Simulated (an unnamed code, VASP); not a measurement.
# Si in VASP and in the unnamed code

File INCAR:

```
SYSTEM = Si
PREC = Accurate ; ENCUT = 600
EDIFF = 1E-6 ; ISMEAR = 0
SIGMA = 0.1 ; LREAL = .FALSE.
LASPH = .TRUE. ; NELM = 60
ALGO = Normal ; ISIF = 3
LWAVE = .FALSE. ; LCHARG = .FALSE.
GGA = PE ; IBRION = 2
NSW = 100 ; EDIFFG = -0.01
```

The input KPOINTS:

```
Automatic mesh
0
G
  10 10 6
  0 0 0
```

POSCAR

```
Si
1.0
    3.8852203283      0.0000000000      0.0000000000
    0.0000000000      3.9993999525      0.0000000000
    0.0000000000      0.0000000000      6.9678001804
Si
6
Direct
    0.0000000000      0.5000000000      0.2500000000
    0.0000000000      0.5000000000      0.7500000000
    0.2500706052      0.8242857646      0.5000000000
    0.7499293948      0.1757142354      0.5000000000
    0.7499293948      0.8242857646      0.0000000000
    0.2500706052      0.1757142354      0.0000000000
```

Input for the unnamed code:

```yaml
crystal:
  lattice:
    - [3.8852203283, 0.0, 0.0]
    - [0.0, 3.9993999525, 0.0]
    - [0.0, 0.0, 6.9678001804]
  atoms:
    - { symbol: Si, position: [0.0, 0.5, 0.25] }
    - { symbol: Si, position: [0.0, 0.5, 0.75] }
    - { symbol: Si, position: [0.2500706052, 0.8242857646, 0.5] }
    - { symbol: Si, position: [0.7499293948, 0.1757142354, 0.5] }
    - { symbol: Si, position: [0.7499293948, 0.8242857646, 0.0] }
    - { symbol: Si, position: [0.2500706052, 0.1757142354, 0.0] }
basis:
  ecutwfc: 420
kpoints:
  mp_grid: { grid: [10, 10, 6] }
hamiltonian:
  xc: pbe
scf:
  occupations: { method: gaussian, width: 0.1 }
output:
  forces: true
  stress: true
  eigenvalues: true
relax:
  adjacent_minimum: "off"
  f_tol: 0.01
  max_steps: 80
  cell: { stress_tol: 0.05 }
```

Change from the starting cell: the structure that the rattled cell fell into.

Alike in both runs: task relaxation of cell and atoms; functional PBE; k mesh 10 × 10 × 6; occupations gaussian, width 0.1 eV; no spin polarisation.

```csv
,VASP,unnamed code
version,VASP 6.6.1,unnamed code
potentials or method,"VASP PAW PBE potentials, release 64 (Si)","scalar-relativistic, plane waves, PAW"
plane-wave cutoff (eV),600,420
valence electrons in the cell,24,24
```

The unnamed code gave:

* gap on the k mesh at the Fermi level, each at its own relaxed structure (eV): none
* relaxed volume (Å³/atom): 18.12
* relaxed length of the cell vector where the two differ most in proportion (Å): 3.872

**Question.** Estimate VASP's values.

**Answer.** gap on the k mesh at the Fermi level, each at its own relaxed structure (eV): none; relaxed volume (Å³/atom): 18.10; relaxed length of the cell vector where the two differ most in proportion (Å): 3.869.

A gap of «none» marks a metal or a gap that the smearing closes.

Cost of the runs:

|  | VASP | unnamed code |
| --- | --- | --- |
| wall time | not given | 84 s |
| run on | 1 core | 1 thread |
| processor | AMD EPYC 9R45 (Zen 5) | Arm Neoverse V1 |
| launch command | `mpirun -np 1 vasp_std > vasp.out` | `dft run input.yaml --threads 1 --pin off --max-ram 2560MiB --backend cpu --events-out ev --progress --plain --runs-dir out` |

Each time is that of a single run on a host shared with other jobs, which can slow it. The unnamed code's time covers its whole relaxation, of 5 steps. The unnamed code was a development build.
